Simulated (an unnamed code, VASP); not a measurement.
I in VASP and in the unnamed code

Contents of INCAR:

```
PREC = Accurate ; ENCUT = 520
EDIFF = 1E-6 ; ISMEAR = -1
SIGMA = 0.08 ; LREAL = F
LASPH = T ; NELM = 100
ALGO = Normal ; ISIF = 2
LWAVE = F ; LCHARG = F
GGA = PE ; NBANDS = 10
```

KPOINTS

```
Automatic mesh
0
Gamma
  18 18 18
```

POSCAR

```
I
1.0
   -1.5955958068      1.5955958068      4.2071683937
    1.5955958068     -1.5955958068      4.2071683937
    1.5955958068      1.5955958068     -4.2071683937
I
1
Direct
    0.0000000000      0.0000000000      0.0000000000
```

Input for the unnamed code:

```yaml
crystal:
  lattice:
    - [-1.5955958068, 1.5955958068, 4.2071683937]
    - [1.5955958068, -1.5955958068, 4.2071683937]
    - [1.5955958068, 1.5955958068, -4.2071683937]
  atoms:
    - { symbol: I, position: [0.0, 0.0, 0.0] }
kpoints:
  mp_grid: { grid: [18, 18, 18] }
scf:
  occupations: { method: fermi_dirac, width: 0.08 }
hamiltonian:
  xc: pbe
  pseudopotentials: { kind: all_electron, lapw: { basis_error: 0.001 } }
output:
  forces: true
  stress: true
  eigenvalues: true
```

Change from the starting cell: functional pbe, volume scaled by 0.96.

Alike in both runs: task single point; functional PBE; k mesh 18 × 18 × 18; occupations fermi-dirac, width 0.08 eV; no spin polarisation.

|  | VASP | unnamed code |
| --- | --- | --- |
| version | VASP 6.6.1 | unnamed code |
| potentials or method | VASP PAW PBE potentials, release 64 (I), cutoff 520 eV | all-electron LAPW, scalar-relativistic |

|  | VASP | unnamed code | unnamed code less VASP |
| --- | --- | --- | --- |
| pressure (GPa) | 1.1 | 1.2 | +0.05 |
| traceless stress, the component that is largest in VASP (GPa) | -0.90 | -0.94 | -0.040 |

The unnamed code ran all-electron here, and VASP with PAW potentials.

Neither program's run includes spin-orbit coupling.

How long it took:

- unnamed code: 35 s of wall time on 1 thread of an Arm Neoverse V2, started by `dft run input.yaml --threads 1 --pin off --max-ram 2048MiB --backend cpu --events-out ev --progress --plain --runs-dir out`.

Each run was timed once on a shared host, so it is rough. A time includes anything else that the run computed. The unnamed code was a development build. These times show the scale of the cost.
